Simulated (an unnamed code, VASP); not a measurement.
BePt in VASP and in the unnamed code

```
CELL_PARAMETERS angstrom
0.52629 2.13402 2.13181
4.36215 3.10860 -2.05392
-4.35893 2.05193 -3.10753
ATOMIC_POSITIONS crystal
Be 0.17089 0.45561 0.54434
Be 0.32909 0.04439 0.45566
Be 0.32918 0.54442 0.95564
Be 0.17084 0.95559 0.04436
Pt 0.88261 0.23713 0.76297
Pt 0.61754 0.76298 0.73703
Pt 0.61736 0.26288 0.23705
Pt 0.88249 0.73701 0.26294
```

Change from the starting cell: cell x4, atoms moved at random (sigma 0.05 Å) and cell strained at random (1.5 %), then relaxed without symmetry.

Alike in both runs: functional PBE; k mesh 6 × 4 × 4; occupations gaussian, width 0.2 eV; no spin polarisation.

The unnamed code relaxed the structure, and its values are those at the end. VASP's run is a single point on that final structure, the one shown.

|  | VASP | unnamed code |
| --- | --- | --- |
| version | VASP 6.6.1 | unnamed code |
| potentials or method | VASP PAW PBE potentials, release 64 (Be, Pt), cutoff 520 eV | scalar-relativistic, plane waves, PAW |
| valence electrons in the cell | 48 | 80 |

The unnamed code gave:

| Item | Value |
| --- | --- |
| gap on the k mesh at the Fermi level (eV) | none |
| pressure (GPa) | 0.0 |

**Question.** What did VASP give for the same quantities?

**Answer.** gap on the k mesh at the Fermi level (eV): none; pressure (GPa): -0.1.

A gap of «none» marks a metal or a gap that the smearing closes. VASP's potentials hold 48 valence electrons a cell and the unnamed code's 80, so a difference there can come from the potentials and not from the codes.

The k mesh is coarse, so the values compare programs but aren't converged. Neither program's run includes spin-orbit coupling.

Time and hardware:

- unnamed code: 287 s of wall time on 1 thread of an Arm Neoverse V1, started by `dft run input.yaml --threads 1 --pin off --max-ram 2048MiB --backend cpu --events-out ev --progress --plain --runs-dir out`.

Each time is that of a single run on a host shared with other jobs, which can slow it. The unnamed code's time covers its whole relaxation, of 11 steps. The unnamed code was a development build. These times show the scale of the cost.
